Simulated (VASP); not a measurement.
# NiI2 (R-3m) in VASP: notebook

Runs on NiI2. Level: LDA+U. Tasks: single point.

Everything below comes from runs of VASP 6.6.1. Logs are shortened: lines on timing, memory, paths and dates and some standing lists are left out, and cuts for length are marked.

**1. The cell of the first run**

Symmetry: R-3m, No. 166, trigonal system. The conventional cell has a = 3.874 Å, b = 3.874 Å, c = 19.846 Å, α = 90.00°, β = 90.00°, γ = 120.00°. Within 3.6 Å of Ni (site symmetry -3m) lie 6 I at 2.70 Å. I (site symmetry 3m) has 3 Ni at 2.70 Å within 3.6 Å.

**2. Single point, LDA+U, collinear spin, ferromagnetic start**

Contents of INCAR:

```
SYSTEM = NiI2
ALGO = Normal
EDIFF = 1E-6
ENCUT = 520
GGA = CA
ISIF = 2
ISMEAR = 0
ISPIN = 2
LASPH = .True.
LCHARG = .False.
LDAU = .True.
LDAUJ = 0 0
LDAUL = 2 -1
LDAUPRINT = 1
LDAUTYPE = 2
LDAUU = 7.2 0
LMAXMIX = 4
LORBIT = 11
LREAL = .False.
LWAVE = .False.
MAGMOM = 0.5 0 0
NBANDS = 23
NELM = 150
PREC = Accurate
SIGMA = 0.05
```

Contents of KPOINTS:

```
k-points
0
Gamma
  4 4 4
  0 0 0
```

Contents of POSCAR:

```
NiI2
1.0
    1.9368721813      1.1182536753      6.6153351981
   -1.9368721813      1.1182536753      6.6153351981
    0.0000000000     -2.2365073505      6.6153351982
Ni I
1 2
Direct
    0.0000000000      0.0000000000      0.0000000000
    0.2568162273      0.2568162273      0.2568162273
    0.7431837727      0.7431837727      0.7431837727
```

Potentials or basis: VASP PAW LDA potentials, release 64 (Ni, I).

Command:

```sh
$ cat potpaw_LDA.64/Ni/POTCAR potpaw_LDA.64/I/POTCAR > POTCAR
$ mpirun -np 1 vasp_std > vasp.out
```

OUTCAR:

```text
SYSTEM = NiI2
   EDIFF = 1E-6
   ENCUT = 520
   GGA = CA
   ISIF = 2
   ISMEAR = 0
   ISPIN = 2
   LASPH = .True.
   LORBIT = 11
   LREAL = .False.
   NELM = 150
   PREC = Accurate

 ion  position               nearest neighbor table
   1  0.000  0.000  0.000-   3 2.70   3 2.70   2 2.70   2 2.70   3 2.70   2 2.70
   2  0.257  0.257  0.257-   1 2.70   1 2.70   1 2.70
   3  0.743  0.743  0.743-   1 2.70   1 2.70   1 2.70

  LATTYP: Found a trigonal (rhomboedric) cell.
 ALAT       =     6.9831672551
 COS(alpha) =     0.8461395385

  Lattice vectors:

 A1 = (   1.9368721813,   1.1182536753,   6.6153351981)
 A2 = (  -1.9368721813,   1.1182536753,   6.6153351981)
 A3 = (   0.0000000000,  -2.2365073505,   6.6153351982)

Analysis of symmetry for initial positions (statically):
=====================================================================
 Subroutine PRICEL returns:
 Original cell was already a primitive cell.

 Routine SETGRP: Setting up the symmetry group for a
 trigonal (rhombohedral) supercell.

 Subroutine GETGRP returns: Found 12 space group operations
 (whereof 12 operations were pure point group operations)
 out of a pool of 12 trial point group operations.

The static configuration has the point symmetry D_3d.

Analysis of symmetry for dynamics (positions and initial velocities):
=====================================================================
 Subroutine PRICEL returns:
 Original cell was already a primitive cell.

 Routine SETGRP: Setting up the symmetry group for a
 trigonal (rhombohedral) supercell.

 Subroutine GETGRP returns: Found 12 space group operations
 (whereof 12 operations were pure point group operations)
 out of a pool of 12 trial point group operations.

The dynamic configuration has the point symmetry D_3d.

Analysis of structural, dynamic, and magnetic symmetry:
=====================================================================
 Subroutine PRICEL returns:
 Original cell was already a primitive cell.

 Routine SETGRP: Setting up the symmetry group for a
 trigonal (rhombohedral) supercell.

 Subroutine GETGRP returns: Found 12 space group operations
 (whereof 12 operations were pure point group operations)
 out of a pool of 12 trial point group operations.

The overall configuration has the point symmetry D_3d.

 Subroutine INISYM returns: Found 12 space group operations
 (whereof 12 operations are pure point group operations),
 and found     1 'primitive' translations

----------------------------------------------------------------------------------------

                                     Primitive cell

  volume of cell :      85.9695

  direct lattice vectors                    reciprocal lattice vectors
     1.936872181  1.118253675  6.615335198     0.258148165  0.149041913  0.050387973
    -1.936872181  1.118253675  6.615335198    -0.258148165  0.149041913  0.050387973
     0.000000000 -2.236507351  6.615335198     0.000000000 -0.298083825  0.050387973

  length of vectors
     6.983167255  6.983167255  6.983167255     0.302312611  0.302312611  0.302312611

  position of ions in fractional coordinates (direct lattice)
     0.000000000  0.000000000  0.000000000
     0.256816227  0.256816227  0.256816227
     0.743183773  0.743183773  0.743183773

  ion indices of the primitive-cell ions
   primitive index   ion index
                 1           1
                 2           2
                 3           3

----------------------------------------------------------------------------------------

 KPOINTS: k-points

Automatic generation of k-mesh.
 Grid dimensions read from file:
 generate k-points for:    4    4    4

 Generating k-lattice:

  Cartesian coordinates                     Fractional coordinates (reciprocal lattice)
     0.064537041  0.037260478  0.012596993     0.250000000 -0.000000000 -0.000000000
    -0.064537041  0.037260478  0.012596993    -0.000000000  0.250000000 -0.000000000
     0.000000000 -0.074520956  0.012596993     0.000000000  0.000000000  0.250000000

  Length of vectors
     0.075578153  0.075578153  0.075578153

  Shift w.r.t. Gamma in fractional coordinates (k-lattice)
     0.000000000  0.000000000  0.000000000

 Subroutine IBZKPT returns following result:
 ===========================================

 Found     13 irreducible k-points:

 Following reciprocal coordinates:
            Coordinates               Weight
  0.000000  0.000000  0.000000      1.000000
  0.250000  0.000000 -0.000000      6.000000
  0.500000  0.000000 -0.000000      3.000000
  0.250000  0.250000 -0.000000      6.000000
  0.500000  0.250000 -0.000000     12.000000
 -0.250000  0.250000  0.000000      6.000000
  0.500000  0.500000 -0.000000      3.000000
  0.250000  0.250000  0.250000      2.000000
  0.500000  0.250000  0.250000      6.000000
 -0.250000  0.250000  0.250000      6.000000
  0.500000  0.500000  0.250000      6.000000
 -0.250000  0.500000  0.250000      6.000000
  0.500000  0.500000  0.500000      1.000000
   k-points           NKPTS =     13   k-points in BZ     NKDIM =     13   number of bands    NBANDS=     23
   number of dos      NEDOS =    301   number of ions     NIONS =      3
   total plane-waves  NPLWV = 157464
   dimension x,y,z NGX =    54 NGY =   54 NGZ =   54
   dimension x,y,z NGXF=   108 NGYF=  108 NGZF=  108
   ions per type =               1   2
   NGX,Y,Z   is equivalent  to a cutoff of  12.86, 12.86, 12.86 a.u.
   NGXF,Y,Z  is equivalent  to a cutoff of  25.71, 25.71, 25.71 a.u.
 SYSTEM =  NiI2
   PREC   = accura    normal or accurate (medium, high low for compatibility)
   ISTART =      0    job   : 0-new  1-cont  2-samecut
   ICHARG =      2    charge: 1-file 2-atom 10-const
   ISPIN  =      2    spin polarized calculation?
   LNONCOLLINEAR =      F non collinear calculations
   LSORBIT =      F    spin-orbit coupling
   LASPH  =      T    aspherical Exc in radial PAW
   ENCUT  =  520.0 eV  38.22 Ry    6.18 a.u.  12.98 12.98 12.98*2*pi/ulx,y,z
   NELM   =    150;   NELMIN=  2; NELMDL= -5     # of ELM steps
   EDIFF  = 0.1E-05   stopping-criterion for ELM
   LREAL  =      F    real-space projection
   EDIFFG = 0.1E-04   stopping-criterion for IOM
   NSW    =      0    number of steps for IOM
   IBRION =     -1    ionic relax: 0-MD 1-quasi-New 2-CG
   NFREE  =      0    steps in history (QN), initial steepest desc. (CG)
   ISIF   =      2    stress and relaxation
   ISYM   =      2    0-nonsym 1-usesym 2-fastsym
   POTIM  = 0.5000    time-step for ionic-motion
   TEBEG  =    0.0;   TEEND  =   0.0 temperature during run
   PSTRESS=    0.0 pullay stress
   NELECT =      24.0000    total number of electrons
   NUPDOWN=      -1.0000    fix difference up-down
   EMIN   =  10.00;   EMAX   =-10.00  energy-range for DOS
   EFERMI =   0.00;   METHOD = LEGACY
   ISMEAR =     0;   SIGMA  =   0.05  broadening in eV -4-tet -1-fermi 0-gaus
   EFERMI_NEDOS =   21; number of points for ismear=-14 and -15
   IALGO  =     38    algorithm
   IMIX   =      4    mixing-type and parameters
     AMIX     =   0.40;   BMIX     =  1.00
     AMIX_MAG =   1.60;   BMIX_MAG =  1.00
  volume/ion in A,a.u.               =      28.66       193.38
  Fermi-wavevector in a.u.,A,eV,Ry     =   1.069951  2.021914 15.575876  1.144795
  Thomas-Fermi vector in A             =   2.205646
   LORBIT       =     11    0 simple, 1 ext, 2 COOP (PROOUT), +10 PAW based schemes
 LDA+U is selected, type is set to LDAUTYPE =  2
   angular momentum for each species LDAUL =     2   -1
   U (eV)           for each species LDAUU =   7.2  0.0
   J (eV)           for each species LDAUJ =   0.0  0.0
   GGA     = CA    functional components
   LHFCALC =     F    Hartree Fock is set to
   AEXX    =    0.0000 exact exchange contribution
   IVDW    =     0    specifies the selected vdW correction
   LEPSILON=     F    determine dielectric tensor
   LRPA    =     F    only Hartree local field effects (RPA)
 spin polarized calculation
 Gauss-broadening in eV      SIGMA  =   0.05
  energy-cutoff  :      520.00
  volume of cell :       85.97
 maximum number of plane-waves:      2324
 NGX is ok and might be reduce to    54
   NGX = 25   NGY = 25   NGZ = 25

atom =   1  type =  1  l = 2

 onsite density matrix

spin component  1

  0.9818 -0.0000 -0.0000  0.0169  0.0000
 -0.0000  0.9935 -0.0000  0.0000  0.0169
 -0.0000 -0.0000  0.9704  0.0000  0.0000
  0.0169  0.0000  0.0000  0.9935 -0.0000
  0.0000  0.0169  0.0000 -0.0000  0.9818

spin component  2

  0.7366 -0.0000  0.0000 -0.3300  0.0000
 -0.0000  0.4895  0.0000 -0.0000 -0.3300
  0.0000  0.0000  0.9662 -0.0000  0.0000
 -0.3300 -0.0000 -0.0000  0.4895  0.0000
  0.0000 -0.3300  0.0000  0.0000  0.7366

 occupancies and eigenvectors

  o =  0.2607  v =  0.0000  0.0000  0.0000  0.0000  0.0000  0.5698  0.0000 -0.0000  0.8218 -0.0000      0.0000  0.0000  0.0000  0.0000  0.0000  0.0000  0.0000  0.0000  0.0000  0.0000
  o =  0.2607  v =  0.0000  0.0000  0.0000  0.0000  0.0000  0.0000  0.8218 -0.0000  0.0000  0.5698      0.0000  0.0000  0.0000  0.0000  0.0000  0.0000  0.0000  0.0000  0.0000  0.0000
  o =  0.9654  v =  0.0000  0.0000  0.0000  0.0000  0.0000  0.0000  0.5698  0.0000  0.0000 -0.8218      0.0000  0.0000  0.0000  0.0000  0.0000  0.0000  0.0000  0.0000  0.0000  0.0000
  o =  0.9654  v =  0.0000  0.0000  0.0000  0.0000  0.0000 -0.8218  0.0000 -0.0000  0.5698 -0.0000      0.0000  0.0000  0.0000  0.0000  0.0000  0.0000  0.0000  0.0000  0.0000  0.0000
  o =  0.9662  v =  0.0000  0.0000  0.0000  0.0000  0.0000  0.0000  0.0000 -1.0000  0.0000 -0.0000      0.0000  0.0000  0.0000  0.0000  0.0000  0.0000  0.0000  0.0000  0.0000  0.0000
  o =  0.9697  v =  0.0000 -0.5796 -0.0000 -0.0000  0.8149  0.0000  0.0000  0.0000  0.0000  0.0000      0.0000  0.0000  0.0000  0.0000  0.0000  0.0000  0.0000  0.0000  0.0000  0.0000
  o =  0.9697  v = -0.8149  0.0000 -0.0000  0.5796  0.0000  0.0000  0.0000  0.0000  0.0000  0.0000      0.0000  0.0000  0.0000  0.0000  0.0000  0.0000  0.0000  0.0000  0.0000  0.0000
  o =  0.9704  v =  0.0000 -0.0000  1.0000  0.0000  0.0000  0.0000  0.0000  0.0000  0.0000  0.0000      0.0000  0.0000  0.0000  0.0000  0.0000  0.0000  0.0000  0.0000  0.0000  0.0000
  o =  1.0056  v =  0.5796  0.0000 -0.0000  0.8149  0.0000  0.0000  0.0000  0.0000  0.0000  0.0000      0.0000  0.0000  0.0000  0.0000  0.0000  0.0000  0.0000  0.0000  0.0000  0.0000
  o =  1.0056  v =  0.0000 -0.8149  0.0000  0.0000 -0.5796  0.0000  0.0000  0.0000  0.0000  0.0000      0.0000  0.0000  0.0000  0.0000  0.0000  0.0000  0.0000  0.0000  0.0000  0.0000

 number of electron      24.0000000 magnetization       2.0006904

 Free energy of the ion-electron system (eV)
  ---------------------------------------------------
  ext. energy  EPLUGINS =         0.00000000
  ---------------------------------------------------
  free energy    TOTEN  =        -7.94929909 eV

  energy without entropy =       -7.94929909  energy(sigma->0) =       -7.94929909

 E-fermi :   4.6625     XC(G=0):  -9.5168

 val. band max:        4.4275384848   @ k =   0.5000   0.5000   0.5000
 cond. band min:       5.6223726699   @ k =  -0.2500   0.2500   0.0000
 fundamental gap:      1.1948341851
 Fermi energy:         4.6625481454

 spin component 1

 k-point     1 :       0.0000    0.0000    0.0000
  band No.  band energies     occupation
      1      -8.9840      1.00000
      2      -7.8307      1.00000
      3      -2.4089      1.00000
      4      -2.4089      1.00000
      5      -1.5761      1.00000
      6      -1.1516      1.00000
[... 311 lines left out ...]
      6      -1.1518      1.00000
[... 15 lines left out ...]
     22      15.0105      0.00000
     23      15.1212      0.00000
 Fermi energy:         4.6625481454

 spin component 2

 k-point     1 :       0.0000    0.0000    0.0000
  band No.  band energies     occupation
      1      -8.8455      1.00000
      2      -7.6898      1.00000
      3      -0.9402      1.00000
      4      -0.1916      1.00000
      5      -0.1916      1.00000
      6       0.7046      1.00000
[... 327 lines left out ...]
     22      15.1472      0.00000
     23      15.2767      0.00000

------------------------ aborting loop because EDIFF is reached ----------------------------------------

  FORCE on cell =-STRESS in cart. coord.  units (eV):
  Direction    XX          YY          ZZ          XY          YZ          ZX
  --------------------------------------------------------------------------------------
  -------------------------------------------------------------------------------------
  Total       -0.4008160     -0.4008160     -0.5189852      0.0000000      0.0000000      0.0000000
  in kB       -7.4698396     -7.4698396     -9.6721088      0.0000000      0.0000000      0.0000000
  external PRESSURE =      -8.2039293 kB  Pullay stress =       0.0000000 kB

 VOLUME and BASIS-vectors are now :
 -----------------------------------------------------------------------------
  energy-cutoff  :      520.00
  volume of cell :       85.97
      direct lattice vectors                 reciprocal lattice vectors
     1.936872181  1.118253675  6.615335198     0.258148165  0.149041913  0.050387973
    -1.936872181  1.118253675  6.615335198    -0.258148165  0.149041913  0.050387973
     0.000000000 -2.236507351  6.615335198     0.000000000 -0.298083825  0.050387973

 POSITION                                       TOTAL-FORCE (eV/Angst)
 -----------------------------------------------------------------------------------
      0.00000      0.00000      0.00000         0.000000      0.000000      0.000000
      0.00000      0.00000      5.09678         0.000000      0.000000      0.080660
      0.00000      0.00000     14.74923         0.000000     -0.000000     -0.080660
 -----------------------------------------------------------------------------------
    total drift:                                0.000000      0.000000     -0.000000

  FREE ENERGIE OF THE ION-ELECTRON SYSTEM (eV)
  ---------------------------------------------------
  free  energy   TOTEN  =        -7.9492990868 eV

  energy  without entropy=       -7.9492990868  energy(sigma->0) =       -7.94929909

 total charge

# of ion       s       p       d       tot
------------------------------------------
    1        0.359   0.363   8.315   9.037
    2        1.515   2.781   0.026   4.322
    3        1.515   2.781   0.026   4.322
--------------------------------------------------
tot          3.389   5.926   8.366  17.681

 magnetization (x)

# of ion       s       p       d       tot
------------------------------------------
    1        0.004   0.003   1.501   1.508
    2        0.008   0.156   0.001   0.165
    3        0.008   0.156   0.001   0.165
--------------------------------------------------
tot          0.020   0.315   1.503   1.839
```

Wall time 3.5 min (1 thread of Intel Xeon Platinum 8259CL at 2.50GHz (Skylake/Cascade Lake), shared host); peak memory 0.32 GiB.

What came out:

| Quantity | Value |
| --- | --- |
| Free energy | -7.9493 eV |
| Pressure | -0.8 GPa |
| Largest force | 0.081 eV/Å |
| Band gap on the k mesh | 1.19 eV (least direct gap 1.45 eV) |
| Net moment | 2.00 μB per cell |
| Site moments | Ni +1.51; I +0.17 μB |
| Valence electrons inside the program's atomic spheres | Ni 9.04; I 4.32 |

Forces in eV/Å, atoms in the order of the input:
```
Ni   0.000  0.000  0.000
I    0.000  0.000  0.081
I    0.000  0.000 -0.081
```

Levels at points of the mesh, in eV from the valence-band top:
Spin up:
```csv
k point,band 11,band 12,band 13,band 14,band 15,band 16
"(0.00, 0.00, 0.00)",-0.20,-0.10,-0.10,4.00,4.71,6.55
"(0.50, 0.00, 0.00)",-1.85,-1.27,-0.48,3.42,5.10,6.82
"(0.50, 0.50, 0.00)",-1.98,-0.28,-0.21,2.62,4.93,5.16
"(0.50, 0.50, 0.50)",-0.32,0.00,0.00,4.94,5.11,6.74
```
Spin down:
| k point | band 7 | band 8 | band 9 | band 10 | band 11 | band 12 | band 13 | band 14 | band 15 | band 16 |
| --- | --- | --- | --- | --- | --- | --- | --- | --- | --- | --- |
| (0.00, 0.00, 0.00) | -1.47 | -1.47 | -0.15 | -0.05 | -0.05 | 1.95 | 1.95 | 4.18 | 4.82 | 6.72 |
| (0.50, 0.00, 0.00) | -3.86 | -2.18 | -1.94 | -1.71 | -1.61 | 1.60 | 1.75 | 3.69 | 5.23 | 7.04 |
| (0.50, 0.50, 0.00) | -3.96 | -1.86 | -1.84 | -1.48 | -1.27 | 1.93 | 1.98 | 2.87 | 5.04 | 5.33 |
| (0.50, 0.50, 0.50) | -1.95 | -1.42 | -1.42 | -0.16 | -0.16 | 2.01 | 2.01 | 5.05 | 5.33 | 6.91 |

Eigenvalues of the final occupation matrices:
```
    site  spin  trace               eigenvalues
site 1 d     1   4.92  0.97 0.97 0.97 1.01 1.01
site 1 d     2   3.42  0.26 0.26 0.97 0.97 0.97
```

Caveat: the k points lie up to 0.47 Å⁻¹ apart; spin-orbit coupling is left out, which moves the levels of the heavy elements. A k mesh can miss the band edges.

**3. Single point, LDA+U, collinear spin, antiferromagnetic start**

Contents of INCAR:

```
SYSTEM = NiI2
ALGO = Normal ; EDIFF = 1E-6
ENCUT = 520 ; ISIF = 2
ISMEAR = 0 ; ISPIN = 2
LASPH = .True. ; LCHARG = .False.
LDAU = .True. ; LDAUJ = 0 0
LDAUL = 2 -1 ; LDAUPRINT = 1
LDAUTYPE = 2 ; LDAUU = 7.2 0
LMAXMIX = 4 ; LORBIT = 11
LREAL = .False. ; LWAVE = .False.
MAGMOM = 2 -2 0 0 0 0 ; NBANDS = 37
NELM = 150 ; PREC = Accurate
SIGMA = 0.05
```

KPOINTS is that of step 2.

Contents of POSCAR:

```
NiI2
1.0
    1.9368721813     -1.1182536752     13.2306703963
   -1.9368721813     -1.1182536752     13.2306703963
    0.0000000000     -4.4730147010     13.2306703963
Ni I
2 4
Direct
    1.0000000000      1.0000000000      0.0000000000
    1.0000000000      1.0000000000      0.5000000000
    0.2568162273      0.2568162273      0.8715918863
    0.7431837727      0.7431837727      0.6284081137
    0.2568162273      0.2568162273      0.3715918863
    0.7431837727      0.7431837727      0.1284081137
```

Potentials or basis: VASP PAW LDA potentials, release 64 (Ni, I).

Command:

```sh
$ cat potpaw_LDA.64/Ni/POTCAR potpaw_LDA.64/I/POTCAR > POTCAR
$ mpirun -np 1 vasp_std > vasp.out
```

It took 64 min on 1 thread of Intel Xeon Platinum 8259CL at 2.50GHz (Skylake/Cascade Lake), shared host; peak memory 1.5 GiB.

It converged, with:

```yaml
Free_energy: -15.9137 eV
Pressure: -0.9 GPa
Largest_force: 0.072 eV/Å
Band_gap_on_the_k_mesh: 1.34 eV
Net_moment: 0.00 μB per cell
Site_moments: Ni +1.50, -1.50; I -0.16, +0.16 (each value once) μB
Valence_electrons_inside_the_program's_atomic_spheres: Ni 9.04; I 4.32
```

Forces in eV/Å, atoms in the order of the input:
```
Ni   0.000  0.000  0.000
Ni   0.000  0.000  0.000
I    0.000  0.000  0.072
I    0.000  0.000 -0.072
I    0.000  0.000  0.072
I    0.000  0.000 -0.072
```

Stress tensor (GPa, compression positive):
```
-0.79  0.00  0.00
 0.00 -0.79  0.00
 0.00  0.00 -1.11
```

Levels at points of the mesh, in eV from the valence-band top:
Spin up:
```
           k point  band 20  band 21  band 22  band 23  band 24  band 25  band 26  band 27  band 28  band 29
(0.00, 0.00, 0.00)    -0.21    -0.08    -0.08    -0.03    -0.03     2.00     2.00     4.10     4.77     5.03
(0.50, 0.00, 0.00)    -1.75    -1.74    -1.54    -0.62    -0.33     1.82     1.86     2.74     3.59     5.00
(0.00, 0.00, 0.50)    -1.78    -1.55    -1.52    -0.73    -0.32     1.77     1.85     3.03     3.28     5.38
(0.50, 0.50, 0.50)    -0.24    -0.12    -0.12     0.00     0.00     2.00     2.00     4.68     4.82     4.88
```
Spin down:
```csv
k point,band 20,band 21,band 22,band 23,band 24,band 25,band 26,band 27,band 28,band 29
"(0.00, 0.00, 0.00)",-0.21,-0.08,-0.08,-0.03,-0.03,2.00,2.00,4.10,4.77,5.03
"(0.50, 0.00, 0.00)",-1.75,-1.74,-1.54,-0.62,-0.33,1.82,1.86,2.74,3.59,5.00
"(0.00, 0.00, 0.50)",-1.78,-1.55,-1.52,-0.73,-0.32,1.77,1.85,3.03,3.28,5.38
"(0.50, 0.50, 0.50)",-0.24,-0.12,-0.12,0.00,0.00,2.00,2.00,4.68,4.82,4.88
```

Eigenvalues of the final occupation matrices:
```
    site  spin  trace               eigenvalues
site 1 d     1   4.92  0.97 0.97 0.97 1.01 1.01
site 1 d     2   3.42  0.26 0.26 0.97 0.97 0.97
site 2 d     1   3.42  0.26 0.26 0.97 0.97 0.97
site 2 d     2   4.92  0.97 0.97 0.97 1.01 1.01
```

Caveat: the k points lie up to 0.47 Å⁻¹ apart; spin-orbit coupling is left out, which moves the levels of the heavy elements.

[end of part 1 of 2]
